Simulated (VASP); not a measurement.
# SiO2 (P4_2/mnm) in VASP: single point with PBE

Aim: the single point of SiO2 with PBE.

Program: VASP 6.6.1. These are calculated values, not measurements. Logs are shortened: lines on timing, memory, paths and dates and some standing lists are left out, and cuts for length are marked.

### 1 The cell of the first run

The structure is tetragonal, space group P4_2/mnm (No. 136). Conventional cell: a = 4.331 Å, b = 4.331 Å, c = 2.367 Å, α = 90.00°, β = 90.00°, γ = 90.00°. Si (site symmetry mmm) has 6 O at 1.67 to 1.88 Å within 2.2 Å. Within 2.2 Å of O (site symmetry m2m) lie 3 Si at 1.67 to 1.88 Å.

### 2 Single point, PBE

INCAR

```
SYSTEM = SiO2
ALGO = Normal
EDIFF = 1E-6
ENCUT = 1340
GGA = PE
GGA_COMPAT = .False.
ISIF = 2
ISMEAR = 0
LASPH = .True.
LCHARG = .False.
LREAL = .False.
LWAVE = .False.
NBANDS = 25
NELM = 120
PREC = Accurate
SIGMA = 0.05
```

KPOINTS

```
k-points
0
Gamma
  6 6 8
  0 0 0
```

POSCAR

```
SiO2
1.0
    4.3312000000      0.0000000000      0.0000000000
    0.0000000000      4.3312000000      0.0000000000
    0.0000000000      0.0000000000      2.3670000000
Si O
2 4
Direct
    0.5000000000      0.5000000000      0.5000000000
    0.0000000000      0.0000000000      0.0000000000
    0.6930127928      0.6930127928      0.0000000000
    0.1930127928      0.8069872072      0.5000000000
    0.3069872072      0.3069872072      0.0000000000
    0.8069872072      0.1930127928      0.5000000000
```

Potentials or basis: VASP PAW PBE potentials, release 64 (Si, O_h).

Command:

```bash
cat potpaw_PBE.64/Si/POTCAR potpaw_PBE.64/O_h/POTCAR > POTCAR
mpirun -np 1 vasp_std > vasp.out
```

OUTCAR:

```text
SYSTEM = SiO2
   EDIFF = 1E-6
   ENCUT = 1340
   GGA = PE
   ISIF = 2
   ISMEAR = 0
   LASPH = .True.
   LREAL = .False.
   NELM = 120
   PREC = Accurate

 ion  position               nearest neighbor table
   1  0.500  0.500  0.500-   3 1.67   5 1.67   3 1.67   5 1.67   4 1.88   6 1.88
   2  0.000  0.000  0.000-   4 1.67   6 1.67   4 1.67   6 1.67   5 1.88   3 1.88
   3  0.693  0.693  0.000-   1 1.67   1 1.67   2 1.88
   4  0.193  0.807  0.500-   2 1.67   2 1.67   1 1.88
   5  0.307  0.307  0.000-   1 1.67   1 1.67   2 1.88
   6  0.807  0.193  0.500-   2 1.67   2 1.67   1 1.88

  LATTYP: Found a simple tetragonal cell.
 ALAT       =     4.3312000000
 C/A-ratio  =     0.5464998153

  Lattice vectors:

 A1 = (   4.3312000000,   0.0000000000,   0.0000000000)
 A2 = (   0.0000000000,   4.3312000000,   0.0000000000)
 A3 = (   0.0000000000,   0.0000000000,   2.3670000000)

Analysis of symmetry for initial positions (statically):
=====================================================================
 Subroutine PRICEL returns:
 Original cell was already a primitive cell.

 Routine SETGRP: Setting up the symmetry group for a
 simple tetragonal supercell.

 Subroutine GETGRP returns: Found 16 space group operations
 (whereof  8 operations were pure point group operations)
 out of a pool of 16 trial point group operations.

The static configuration has the point symmetry D_2h.
 The point group associated with its full space group is D_4h.

Analysis of symmetry for dynamics (positions and initial velocities):
=====================================================================
 Subroutine PRICEL returns:
 Original cell was already a primitive cell.

 Routine SETGRP: Setting up the symmetry group for a
 simple tetragonal supercell.

 Subroutine GETGRP returns: Found 16 space group operations
 (whereof  8 operations were pure point group operations)
 out of a pool of 16 trial point group operations.

The dynamic configuration has the point symmetry D_2h.
 The point group associated with its full space group is D_4h.

 Subroutine INISYM returns: Found 16 space group operations
 (whereof  8 operations are pure point group operations),
 and found     1 'primitive' translations

----------------------------------------------------------------------------------------

                                     Primitive cell

  volume of cell :      44.4032

  direct lattice vectors                    reciprocal lattice vectors
     4.331200000  0.000000000  0.000000000     0.230882896  0.000000000  0.000000000
     0.000000000  4.331200000  0.000000000     0.000000000  0.230882896  0.000000000
     0.000000000  0.000000000  2.367000000     0.000000000  0.000000000  0.422475708

  length of vectors
     4.331200000  4.331200000  2.367000000     0.230882896  0.230882896  0.422475708

  position of ions in fractional coordinates (direct lattice)
     0.500000000  0.500000000  0.500000000
     0.000000000  0.000000000  0.000000000
     0.693012793  0.693012793  0.000000000
     0.193012793  0.806987207  0.500000000
     0.306987207  0.306987207  0.000000000
     0.806987207  0.193012793  0.500000000

  ion indices of the primitive-cell ions
   primitive index   ion index
                 1           1
                 2           2
                 3           3
                 4           4
                 5           5
                 6           6

----------------------------------------------------------------------------------------

 KPOINTS: k-points

Automatic generation of k-mesh.
 Grid dimensions read from file:
 generate k-points for:    6    6    8

 Generating k-lattice:

  Cartesian coordinates                     Fractional coordinates (reciprocal lattice)
     0.038480483  0.000000000  0.000000000     0.166666667  0.000000000  0.000000000
     0.000000000  0.038480483  0.000000000     0.000000000  0.166666667  0.000000000
     0.000000000  0.000000000  0.052809463     0.000000000  0.000000000  0.125000000

  Length of vectors
     0.038480483  0.038480483  0.052809463

  Shift w.r.t. Gamma in fractional coordinates (k-lattice)
     0.000000000  0.000000000  0.000000000

 Subroutine IBZKPT returns following result:
 ===========================================

 Found     50 irreducible k-points:

 Following reciprocal coordinates:
            Coordinates               Weight
  0.000000  0.000000  0.000000      1.000000
  0.166667  0.000000  0.000000      4.000000
  0.333333  0.000000  0.000000      4.000000
  0.500000  0.000000  0.000000      2.000000
  0.166667  0.166667  0.000000      4.000000
  0.333333  0.166667  0.000000      8.000000
[... 16 lines left out ...]
  0.333333  0.000000  0.250000      8.000000
  0.500000  0.000000  0.250000      4.000000
 [... further k-points ...]
   k-points           NKPTS =     50   k-points in BZ     NKDIM =     50   number of bands    NBANDS=     25
   number of dos      NEDOS =    301   number of ions     NIONS =      6
   total plane-waves  NPLWV =  81648
   dimension x,y,z NGX =    54 NGY =   54 NGZ =   28
   dimension x,y,z NGXF=   108 NGYF=  108 NGZF=   56
   ions per type =               2   4
   NGX,Y,Z   is equivalent  to a cutoff of  20.73, 20.73, 19.67 a.u.
   NGXF,Y,Z  is equivalent  to a cutoff of  41.45, 41.45, 39.33 a.u.
 SYSTEM =  SiO2
   PREC   = accura    normal or accurate (medium, high low for compatibility)
   ISTART =      0    job   : 0-new  1-cont  2-samecut
   ICHARG =      2    charge: 1-file 2-atom 10-const
   ISPIN  =      1    spin polarized calculation?
   LNONCOLLINEAR =      F non collinear calculations
   LSORBIT =      F    spin-orbit coupling
   LASPH  =      T    aspherical Exc in radial PAW
   ENCUT  = 1340.0 eV  98.49 Ry    9.92 a.u.  12.93 12.93  7.06*2*pi/ulx,y,z
   NELM   =    120;   NELMIN=  2; NELMDL= -5     # of ELM steps
   EDIFF  = 0.1E-05   stopping-criterion for ELM
   LREAL  =      F    real-space projection
   EDIFFG = 0.1E-04   stopping-criterion for IOM
   NSW    =      0    number of steps for IOM
   IBRION =     -1    ionic relax: 0-MD 1-quasi-New 2-CG
   NFREE  =      0    steps in history (QN), initial steepest desc. (CG)
   ISIF   =      2    stress and relaxation
   ISYM   =      2    0-nonsym 1-usesym 2-fastsym
   POTIM  = 0.5000    time-step for ionic-motion
   TEBEG  =    0.0;   TEEND  =   0.0 temperature during run
   PSTRESS=    0.0 pullay stress
   NELECT =      32.0000    total number of electrons
   NUPDOWN=      -1.0000    fix difference up-down
   EMIN   =  10.00;   EMAX   =-10.00  energy-range for DOS
   EFERMI =   0.00;   METHOD = LEGACY
   ISMEAR =     0;   SIGMA  =   0.05  broadening in eV -4-tet -1-fermi 0-gaus
   EFERMI_NEDOS =   21; number of points for ismear=-14 and -15
   IALGO  =     38    algorithm
   IMIX   =      4    mixing-type and parameters
     AMIX     =   0.40;   BMIX     =  1.00
     AMIX_MAG =   1.60;   BMIX_MAG =  1.00
  volume/ion in A,a.u.               =       7.40        49.94
  Fermi-wavevector in a.u.,A,eV,Ry     =   1.467754  2.773653 29.311052  2.154302
  Thomas-Fermi vector in A             =   2.583334
   LORBIT       =      0    0 simple, 1 ext, 2 COOP (PROOUT), +10 PAW based schemes
   GGA     = PE    functional components
   LHFCALC =     F    Hartree Fock is set to
   AEXX    =    0.0000 exact exchange contribution
   IVDW    =     0    specifies the selected vdW correction
   LEPSILON=     F    determine dielectric tensor
   LRPA    =     F    only Hartree local field effects (RPA)
 non-spin polarized calculation
 Gauss-broadening in eV      SIGMA  =   0.05
  energy-cutoff  :     1340.00
  volume of cell :       44.40
 maximum number of plane-waves:      4965
 NGX is ok and might be reduce to    54

 number of electron      31.9999998 magnetization

 Free energy of the ion-electron system (eV)
  ---------------------------------------------------
  ext. energy  EPLUGINS =         0.00000000
  ---------------------------------------------------
  free energy    TOTEN  =       -44.57570360 eV

  energy without entropy =      -44.57570360  energy(sigma->0) =      -44.57570360

 E-fermi :   9.3756     XC(G=0): -12.4539

 val. band max:        9.0661138889   @ k =   0.0000   0.0000   0.0000
 cond. band min:      15.6522840063   @ k =   0.0000   0.0000   0.0000
 fundamental gap:      6.5861701174
 Fermi energy:         9.3755996672

 k-point     1 :       0.0000    0.0000    0.0000
  band No.  band energies     occupation
      1     -13.8682      2.00000
      2     -10.4814      2.00000
      3     -10.3564      2.00000
      4     -10.3564      2.00000
      5      -1.8213      2.00000
      6       1.9411      2.00000
[... 17 lines left out ...]
     24      24.3772      0.00000
     25      24.9294      0.00000

 k-point     2 :       0.1667    0.0000    0.0000
  band No.  band energies     occupation
      1     -13.7363      2.00000
      2     -11.1534      2.00000
      3     -10.2897      2.00000
      4      -9.9391      2.00000
      5      -1.7183      2.00000
      6       1.2662      2.00000
[... 17 lines left out ...]
     24      24.3757      0.00000
     25      25.2958      0.00000

 k-point     3 :       0.3333    0.0000    0.0000
  band No.  band energies     occupation
      1     -13.3506      2.00000
      2     -11.9762      2.00000
      3     -10.1135      2.00000
      4      -9.7946      2.00000
      5      -1.3631      2.00000
      6       0.2116      2.00000
[... 17 lines left out ...]
     24      24.0028      0.00000
     25      25.3369      0.00000

 k-point     4 :       0.5000    0.0000    0.0000
  band No.  band energies     occupation
      1     -12.7433      2.00000
      2     -12.7433      2.00000
      3      -9.9042      2.00000
      4      -9.9042      2.00000
      5      -0.7082      2.00000
      6      -0.7082      2.00000
[... 17 lines left out ...]
     24      23.6172      0.00000
     25      25.1896      0.00000

 k-point     5 :       0.1667    0.1667    0.0000
  band No.  band energies     occupation
      1     -13.6085      2.00000
      2     -11.3603      2.00000
      3     -10.4272      2.00000
      4      -9.8085      2.00000
      5      -1.5737      2.00000
      6       1.3548      2.00000
[... 17 lines left out ...]
     24      24.3479      0.00000
     25      25.2693      0.00000

 k-point     6 :       0.3333    0.1667    0.0000
  band No.  band energies     occupation
      1     -13.2367      2.00000
      2     -11.9683      2.00000
      3     -10.3313      2.00000
      4      -9.8415      2.00000
      5      -1.1247      2.00000
      6       0.5385      2.00000
[... 17 lines left out ...]
     24      23.9099      0.00000
     25      25.1962      0.00000
[... 393 lines left out ...]
 k-point    21 :       0.0000    0.0000    0.2500
  band No.  band energies     occupation
      1     -12.7998      2.00000
      2      -9.9841      2.00000
      3      -9.6815      2.00000
      4      -9.6815      2.00000
      5      -1.1399      2.00000
      6       2.7489      2.00000
[... 17 lines left out ...]
     24      24.0569      0.00000
     25      24.6056      0.00000

 k-point    22 :       0.1667    0.0000    0.2500
  band No.  band energies     occupation
      1     -12.6798      2.00000
      2     -10.4427      2.00000
      3      -9.6338      2.00000
      4      -9.4373      2.00000
      5      -0.9495      2.00000
      6       1.9326      2.00000
[... 17 lines left out ...]
     24      24.0765      0.00000
     25      24.3390      0.00000

 k-point    23 :       0.3333    0.0000    0.2500
  band No.  band energies     occupation
      1     -12.3311      2.00000
      2     -11.1245      2.00000
      3      -9.5115      2.00000
      4      -9.3185      2.00000
      5      -0.4528      2.00000
      6       1.0208      2.00000
[... 17 lines left out ...]
     24      24.1192      0.00000
     25      24.2909      0.00000

 k-point    24 :       0.5000    0.0000    0.2500
  band No.  band energies     occupation
      1     -11.7901      2.00000
      2     -11.7901      2.00000
      3      -9.3753      2.00000
      4      -9.3753      2.00000
      5       0.2205      2.00000
      6       0.2205      2.00000
[... 17 lines left out ...]
     24      24.1585      0.00000
     25      24.7166      0.00000

 [... further k-points ...]
[... 5 lines left out ...]
  --------------------------------------------------------------------------------------
  -------------------------------------------------------------------------------------
  Total        2.6346435      2.6346435     31.4336891      0.0000000      0.0000000      0.0000000
  in kB       95.0643563     95.0643563   1134.2040693      0.0000000      0.0000000      0.0000000
  external PRESSURE =     441.4442606 kB  Pullay stress =       0.0000000 kB

 VOLUME and BASIS-vectors are now :
 -----------------------------------------------------------------------------
  energy-cutoff  :     1340.00
  volume of cell :       44.40
      direct lattice vectors                 reciprocal lattice vectors
     4.331200000  0.000000000  0.000000000     0.230882896  0.000000000  0.000000000
     0.000000000  4.331200000  0.000000000     0.000000000  0.230882896  0.000000000
     0.000000000  0.000000000  2.367000000     0.000000000  0.000000000  0.422475708

 POSITION                                       TOTAL-FORCE (eV/Angst)
 -----------------------------------------------------------------------------------
      2.16560      2.16560      1.18350         0.000000      0.000000     -0.000000
      0.00000      0.00000      0.00000         0.000000      0.000000     -0.000000
      3.00158      3.00158      0.00000        -0.024743     -0.024743     -0.000000
      0.83598      3.49522      1.18350        -0.024743      0.024743     -0.000000
      1.32962      1.32962      0.00000         0.024743      0.024743      0.000000
      3.49522      0.83598      1.18350         0.024743     -0.024743     -0.000000
 -----------------------------------------------------------------------------------
    total drift:                               -0.000000      0.000000     -0.000000

  FREE ENERGIE OF THE ION-ELECTRON SYSTEM (eV)
  ---------------------------------------------------
  free  energy   TOTEN  =       -44.5757036011 eV

  energy  without entropy=      -44.5757036011  energy(sigma->0) =      -44.57570360
```

Wall time 3.5 min (1 thread of Intel Xeon Platinum 8259CL at 2.50GHz (Skylake/Cascade Lake), shared host); peak memory 0.37 GiB.

What came out:

```
Free energy            : -44.5757 eV
Pressure               : 44.1 GPa
Largest force          : 0.035 eV/Å
Band gap on the k mesh : 6.59 eV
```

Forces on the atoms (eV/Å):
```
Si   0.000  0.000  0.000
Si   0.000  0.000  0.000
O   -0.025 -0.025  0.000
O   -0.025  0.025  0.000
O    0.025  0.025  0.000
O    0.025 -0.025  0.000
```

Stress tensor (GPa, compression positive):
```
  9.51   0.00   0.00
  0.00   9.51   0.00
  0.00   0.00 113.42
```

Caveat: the stress differs along the axes, from 10 to 113 GPa.
